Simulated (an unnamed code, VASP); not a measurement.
NaH in VASP and in the unnamed code

Contents of POSCAR:

```
NaH
1.0
    2.9358607575      0.0134396812      0.0134396812
    0.0134396812      2.9358607575      0.0134396812
    0.0134396812      0.0134396812      2.9358607575
Na H
1 1
Direct
    0.0000000000      0.0000000000      0.0000000000
    0.5000000000      0.5000000000      0.5000000000
```

INCAR.step1

```
ALGO = Normal
EDIFF = 1E-5
ENCUT = 550
GGA = PE
GGA_COMPAT = F
ISMEAR = 0
LASPH = T
LCHARG = F
LREAL = F
LWAVE = T
NBANDS = 11
NELM = 120
PREC = Accurate
SIGMA = 0.01
```

INCAR.step2

```
ALGO = Normal
EDIFF = 1E-6
ENCUT = 550
GGA_COMPAT = F
ISIF = 2
ISMEAR = 0
ISTART = 1
LASPH = T
LCHARG = F
LMIXTAU = T
LREAL = F
LWAVE = F
METAGGA = R2SCAN
NBANDS = 11
NELM = 120
PREC = Accurate
SIGMA = 0.01
```

The input KPOINTS:

```
k-points
0
Gamma
  8 8 8
```

Input for the unnamed code:

```yaml
crystal:
  lattice:
    - [2.9358607575, 0.0134396812, 0.0134396812]
    - [0.0134396812, 2.9358607575, 0.0134396812]
    - [0.0134396812, 0.0134396812, 2.9358607575]
  atoms:
    - { symbol: Na, position: [0.0, 0.0, 0.0] }
    - { symbol: H, position: [0.5, 0.5, 0.5] }
kpoints:
  mp_grid: { grid: [8, 8, 8] }
  band_path:
    path:
      - [0.0, 0.0, 0.0]
      - [0.0, 0.5, 0.0]
      - [0.5, 0.5, 0.0]
      - [0.5, 0.5, 0.5]
      - [0.0, 0.0, 0.5]
    npoints: 1
hamiltonian:
  xc: r2scan
scf:
  occupations: { method: fixed }
  n_extra_bands: 4
output:
  forces: true
  stress: true
  eigenvalues: true
```

Change from the starting cell: epitaxial_111 strain -0.3%.

Alike in both runs: task single point; functional r2SCAN; k mesh 8 × 8 × 8; no spin polarisation.

```csv
,VASP,unnamed code
version,VASP 6.6.1,unnamed code
potentials or method,"VASP PAW PBE potentials, release 64 (Na_pv, H)","plane waves, PAW"
plane-wave cutoff (eV),550,500
occupations,"gaussian, width 0.01 eV",fixed
valence electrons in the cell,8,10
```

```csv
,VASP,unnamed code,unnamed code less VASP
gap on the k mesh at the Fermi level (eV),1.61,1.60,-0.010
pressure (GPa),-0.3,-0.1,+0.26
```

VASP's potentials were made for PBE, not for r2SCAN. VASP's potentials hold 8 valence electrons a cell and the unnamed code's 10, so a difference there can come from the potentials and not from the codes.

How long it took:

- unnamed code: 3.8 s of wall time on 4 threads (processor not recorded), started by `dft run input.yaml --threads 4 --pin off --max-ram 3686MiB --backend cpu --events-out ev --progress --plain --runs-dir out`.

Each time is that of a single run on a host shared with other jobs, which can slow it. A run may also have computed things that aren't shown. The unnamed code was a development build.
